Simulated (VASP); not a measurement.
Here is a VASP 6.6.1 calculation.

The input INCAR:

```
  PREC = Accurate
  ENCUT = 400
  EDIFF = 1E-6
  ISMEAR = 0
  SIGMA = 0.1
  LREAL = F
  LASPH = T
  NELM = 120
  ALGO = Normal
  ISIF = 2
  LWAVE = F
  LCHARG = F
  LDIPOL = T
  IDIPOL = 3
  DIPOL = 0.5 0.5 0.500
  GGA = PE
  IVDW = 12
  NBANDS = 11
  GGA_COMPAT = F
  NELMDL = -8
```

KPOINTS

```
regular mesh
0
Gamma
  15 15 1
```

The input POSCAR:

```
Si
1.0
    3.9780000000      0.0000000000      0.0000000000
   -1.9890000000      3.4450490563      0.0000000000
    0.0000000000      0.0000000000     28.0000000000
Si
2
Direct
    0.3333333333      0.6666666667      0.5051071429
    0.6666666667      0.3333333333      0.4948928571
```

Potentials or basis: VASP PAW PBE potentials, release 64 (Si).

Run with:

```sh
$ cat potpaw_PBE.64/Si/POTCAR > POTCAR
$ mpirun -np 1 vasp_std > vasp.out
```

(1) What does it give for the dispersion energy per atom?

(2) What does it give for the largest force?

Answers

(1) -0.178 eV.

(2) 0.055 eV/Å.

Time and hardware: the PBE+D3(BJ) single point behind this (2 atoms in its input) took 4.8 min on one MPI rank of Intel Xeon 8481C. The host was shared with other jobs, which can slow a run.
